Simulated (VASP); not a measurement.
# LaTa2GeN3 (P4/mmm) in VASP: single point with PBE

Aim: the single point of LaTa2GeN3 with PBE.

All numbers are computed with VASP 6.6.1; they aren't measurements. Logs are shortened: lines on timing, memory, paths and dates and some standing lists are left out, and cuts for length are marked.

## (1) The cell of the first run

The structure is tetragonal, space group P4/mmm (No. 123). The conventional cell has a = 3.018 Å, b = 3.018 Å, c = 10.927 Å, α = 90.00°, β = 90.00°, γ = 90.00°. Within 4.3 Å of La (site symmetry 4/mmm) lie 10 Ta at 2.98 to 4.24 Å and 8 La at 3.02 to 4.27 Å and 8 N at 4.02 Å. Within 3.1 Å of Ta (site symmetry 4mm) lie 5 N at 2.18 to 2.49 Å and 1 La at 2.98 Å and 4 Ta at 3.02 Å. Within 2.7 Å of Ge (site symmetry 4/mmm) lie 6 N at 2.06 to 2.13 Å. Within 2.7 Å of N (site symmetry 4mm) lie 1 Ge at 2.06 Å and 4 Ta at 2.18 Å. Within 2.8 Å of N (site symmetry 4/mmm) lie 4 Ge at 2.13 Å and 2 Ta at 2.49 Å.

The cell was generated, and may not be a known phase.

## (2) Single point, PBE

Contents of INCAR:

```
SYSTEM = LaTa2GeN3
ALGO = Normal
EDIFF = 1E-6
ENCUT = 600
GGA = PE
GGA_COMPAT = .FALSE.
ISIF = 2
ISMEAR = 0
LASPH = .TRUE.
LCHARG = .FALSE.
LMAXMIX = 6
LREAL = .FALSE.
LWAVE = .FALSE.
NBANDS = 40
NELM = 200
PREC = Accurate
SIGMA = 0.15
```

Contents of KPOINTS:

```
k-points
0
G
  3 3 2
  0 0 0
```

Contents of POSCAR:

```
LaTa2GeN3
1.0
    3.0176303910      0.0000000000      0.0000000000
    0.0000000000      3.0176303910      0.0000000000
    0.0000000000      0.0000000000     10.9267175752
La Ta Ge N
1 2 1 3
Direct
    0.5000000000      0.5000000000      0.0000000000
    0.5000000000      0.5000000000      0.7274991098
    0.5000000000      0.5000000000      0.2725008902
    0.0000000000      0.0000000000      0.5000000000
    0.0000000000      0.0000000000      0.3118814582
    0.0000000000      0.0000000000      0.6881185418
    0.5000000000      0.5000000000      0.5000000000
```

Potentials or basis: VASP PAW PBE potentials, release 64 (La, Ta_pv, Ge_d, N).

On the command line:

```console
$ cat potpaw_PBE.64/La/POTCAR potpaw_PBE.64/Ta_pv/POTCAR potpaw_PBE.64/Ge_d/POTCAR potpaw_PBE.64/N/POTCAR > POTCAR
$ mpirun -np 1 vasp_std > vasp.out
```

OUTCAR:

```text
SYSTEM = LaTa2GeN3
   EDIFF = 1E-6
   ENCUT = 600
   GGA = PE
   ISIF = 2
   ISMEAR = 0
   LASPH = .TRUE.
   LREAL = .FALSE.
   NELM = 200
   PREC = Accurate

 ion  position               nearest neighbor table
   1  0.500  0.500  0.000-   2 2.98   3 2.98
   2  0.500  0.500  0.727-   6 2.18   6 2.18   6 2.18   6 2.18   7 2.49   1 2.98
   3  0.500  0.500  0.273-   5 2.18   5 2.18   5 2.18   5 2.18   7 2.49   1 2.98
   4  0.000  0.000  0.500-   5 2.06   6 2.06   7 2.13   7 2.13   7 2.13   7 2.13
   5  0.000  0.000  0.312-   4 2.06   3 2.18   3 2.18   3 2.18   3 2.18
   6  0.000  0.000  0.688-   4 2.06   2 2.18   2 2.18   2 2.18   2 2.18
   7  0.500  0.500  0.500-   4 2.13   4 2.13   4 2.13   4 2.13   2 2.49   3 2.49

  LATTYP: Found a simple tetragonal cell.
 ALAT       =     3.0176303910
 C/A-ratio  =     3.6209595475

  Lattice vectors:

 A1 = (   3.0176303910,   0.0000000000,   0.0000000000)
 A2 = (   0.0000000000,   3.0176303910,   0.0000000000)
 A3 = (   0.0000000000,   0.0000000000,  10.9267175752)

Analysis of symmetry for initial positions (statically):
=====================================================================
 Subroutine PRICEL returns:
 Original cell was already a primitive cell.

 Routine SETGRP: Setting up the symmetry group for a
 simple tetragonal supercell.

 Subroutine GETGRP returns: Found 16 space group operations
 (whereof 16 operations were pure point group operations)
 out of a pool of 16 trial point group operations.

The static configuration has the point symmetry D_4h.

Analysis of symmetry for dynamics (positions and initial velocities):
=====================================================================
 Subroutine PRICEL returns:
 Original cell was already a primitive cell.

 Routine SETGRP: Setting up the symmetry group for a
 simple tetragonal supercell.

 Subroutine GETGRP returns: Found 16 space group operations
 (whereof 16 operations were pure point group operations)
 out of a pool of 16 trial point group operations.

The dynamic configuration has the point symmetry D_4h.

 Subroutine INISYM returns: Found 16 space group operations
 (whereof 16 operations are pure point group operations),
 and found     1 'primitive' translations

----------------------------------------------------------------------------------------

                                     Primitive cell

[... 83 lines left out ...]
   EDIFFG = 0.1E-04   stopping-criterion for IOM
   NSW    =      0    number of steps for IOM
   IBRION =     -1    ionic relax: 0-MD 1-quasi-New 2-CG
   NFREE  =      0    steps in history (QN), initial steepest desc. (CG)
   ISIF   =      2    stress and relaxation
   ISYM   =      2    0-nonsym 1-usesym 2-fastsym
   POTIM  = 0.5000    time-step for ionic-motion
   TEBEG  =    0.0;   TEEND  =   0.0 temperature during run
   PSTRESS=    0.0 pullay stress
   NELECT =      62.0000    total number of electrons
   NUPDOWN=      -1.0000    fix difference up-down
   EMIN   =  10.00;   EMAX   =-10.00  energy-range for DOS
   EFERMI =   0.00;   METHOD = LEGACY
   ISMEAR =     0;   SIGMA  =   0.15  broadening in eV -4-tet -1-fermi 0-gaus
   EFERMI_NEDOS =   21; number of points for ismear=-14 and -15
   IALGO  =     38    algorithm
   IMIX   =      4    mixing-type and parameters
     AMIX     =   0.40;   BMIX     =  1.00
     AMIX_MAG =   1.60;   BMIX_MAG =  1.00
  volume/ion in A,a.u.               =      14.21        95.92
  Fermi-wavevector in a.u.,A,eV,Ry     =   1.398293  2.642390 26.602421  1.955223
  Thomas-Fermi vector in A             =   2.521465
   LORBIT       =      0    0 simple, 1 ext, 2 COOP (PROOUT), +10 PAW based schemes
   GGA     = PE    functional components
   LHFCALC =     F    Hartree Fock is set to
   AEXX    =    0.0000 exact exchange contribution
   IVDW    =     0    specifies the selected vdW correction
   LEPSILON=     F    determine dielectric tensor
   LRPA    =     F    only Hartree local field effects (RPA)
 non-spin polarized calculation
 Gauss-broadening in eV      SIGMA  =   0.15
  energy-cutoff  :      600.00
  volume of cell :       99.50
 maximum number of plane-waves:      3350
   NGX = 13   NGY = 13   NGZ = 43

 number of electron      61.9999988 magnetization

 Free energy of the ion-electron system (eV)
  ---------------------------------------------------
  ext. energy  EPLUGINS =         0.00000000
  ---------------------------------------------------
  free energy    TOTEN  =       -58.47750117 eV

  energy without entropy =      -58.42546846  energy(sigma->0) =      -58.45148481

 E-fermi :   8.1507     XC(G=0): -11.9621

 val. band max:        8.1309360819   @ k =   0.3333   0.0000   0.0000
 cond. band min:       8.1646125830   @ k =   0.0000   0.0000   0.0000
 fundamental gap:      0.0336765011
 Fermi energy:         8.1507016531

 k-point     1 :       0.0000    0.0000    0.0000
  band No.  band energies     occupation
      1     -27.1301      2.00000
      2     -27.1182      2.00000
      3     -26.9560      2.00000
      4     -26.9560      2.00000
      5     -26.9560      2.00000
      6     -26.9560      2.00000
[... 247 lines left out ...]
     39      11.2967      0.00000
     40      11.5302      0.00000

------------------------ aborting loop because EDIFF is reached ----------------------------------------

  FORCE on cell =-STRESS in cart. coord.  units (eV):
  Direction    XX          YY          ZZ          XY          YZ          ZX
  --------------------------------------------------------------------------------------
  -------------------------------------------------------------------------------------
  Total       -0.0465808     -0.0465808      0.1613179      0.0000000      0.0000000      0.0000000
  in kB       -0.7500591     -0.7500591      2.5975948      0.0000000      0.0000000      0.0000000
  external PRESSURE =       0.3658256 kB  Pullay stress =       0.0000000 kB

 VOLUME and BASIS-vectors are now :
 -----------------------------------------------------------------------------
  energy-cutoff  :      600.00
  volume of cell :       99.50
      direct lattice vectors                 reciprocal lattice vectors
     3.017630391  0.000000000  0.000000000     0.331385846  0.000000000  0.000000000
     0.000000000  3.017630391  0.000000000     0.000000000  0.331385846  0.000000000
     0.000000000  0.000000000 10.926717575     0.000000000  0.000000000  0.091518793

 POSITION                                       TOTAL-FORCE (eV/Angst)
 -----------------------------------------------------------------------------------
      1.50882      1.50882      0.00000        -0.000000      0.000000      0.000000
      1.50882      1.50882      7.94918        -0.000000     -0.000000      0.000795
      1.50882      1.50882      2.97754         0.000000     -0.000000     -0.000795
      0.00000      0.00000      5.46336        -0.000000      0.000000      0.000000
      0.00000      0.00000      3.40784        -0.000000      0.000000     -0.047900
      0.00000      0.00000      7.51888        -0.000000      0.000000      0.047900
      1.50882      1.50882      5.46336        -0.000000      0.000000      0.000000
 -----------------------------------------------------------------------------------
    total drift:                                0.000000     -0.000000     -0.000000

  FREE ENERGIE OF THE ION-ELECTRON SYSTEM (eV)
  ---------------------------------------------------
  free  energy   TOTEN  =       -58.4775011660 eV

  energy  without entropy=      -58.4254684582  energy(sigma->0) =      -58.45148481
```

OSZICAR:

```text
N       E                     dE             d eps       ncg     rms          rms(c)
DAV:   1     0.696644567072E+03    0.69664E+03   -0.31451E+04   616   0.318E+03
DAV:   2     0.645838170370E+02   -0.63206E+03   -0.58857E+03   536   0.719E+02
DAV:   3    -0.566739248148E+02   -0.12126E+03   -0.11350E+03   576   0.214E+02
DAV:   4    -0.701576647610E+02   -0.13484E+02   -0.12587E+02   760   0.681E+01
DAV:   5    -0.709443612682E+02   -0.78670E+00   -0.77712E+00   792   0.153E+01    0.301E+01
DAV:   6    -0.622610032631E+02    0.86834E+01   -0.12679E+02   728   0.557E+01    0.134E+01
DAV:   7    -0.587051593322E+02    0.35558E+01   -0.21544E+01   784   0.253E+01    0.101E+01
DAV:   8    -0.585243034674E+02    0.18086E+00   -0.28727E+00   792   0.834E+00    0.423E+00
DAV:   9    -0.584832933047E+02    0.41010E-01   -0.45003E-01   816   0.399E+00    0.888E-01
DAV:  10    -0.584771350415E+02    0.61583E-02   -0.55904E-02   728   0.182E+00    0.446E-01
DAV:  11    -0.584773775168E+02   -0.24248E-03   -0.68737E-03   776   0.534E-01    0.127E-01
DAV:  12    -0.584775071389E+02   -0.12962E-03   -0.79538E-04   752   0.180E-01    0.463E-02
DAV:  13    -0.584775044957E+02    0.26432E-05   -0.13816E-04   840   0.824E-02    0.214E-02
DAV:  14    -0.584775014584E+02    0.30373E-05   -0.37185E-05   688   0.449E-02    0.678E-03
DAV:  15    -0.584775011660E+02    0.29242E-06   -0.86310E-06   680   0.189E-02
   1 F= -.58477501E+02 E0= -.58451485E+02  d E =-.520327E-01
```

Wall time 42 s (1 thread of Intel Xeon 8481C, shared host); peak memory 0.24 GiB.

Results:

- Free energy: -58.4775 eV
- Pressure: 0.0 GPa
- Largest force: 0.048 eV/Å
- Band gap on the k mesh: zero (bands 31 and 32 overlap by 0.95 eV)

Forces on the atoms (eV/Å):
```
La   0.000  0.000  0.000
Ta   0.000  0.000  0.001
Ta   0.000  0.000 -0.001
Ge   0.000  0.000  0.000
N    0.000  0.000 -0.048
N    0.000  0.000  0.048
N    0.000  0.000  0.000
```

Levels at points of the mesh, in eV from the Fermi level:
```csv
k point,band 29,band 30,band 31,band 32,band 33,band 34,band 35,band 36
"(0.00, 0.00, 0.00)",-2.47,-2.30,-0.80,-0.43,0.01,1.41,2.14,2.32
"(0.00, 0.00, 0.50)",-2.47,-0.77,-0.61,-0.43,-0.36,0.24,2.25,2.25
```

Caveat: the k points lie up to 0.69 Å⁻¹ apart, too coarse for converged energies and pressures of a metal; spin-orbit coupling is left out, which moves the levels of the heavy elements.

The gap in the log of VASP goes by the Fermi energy; the results here count the filled bands.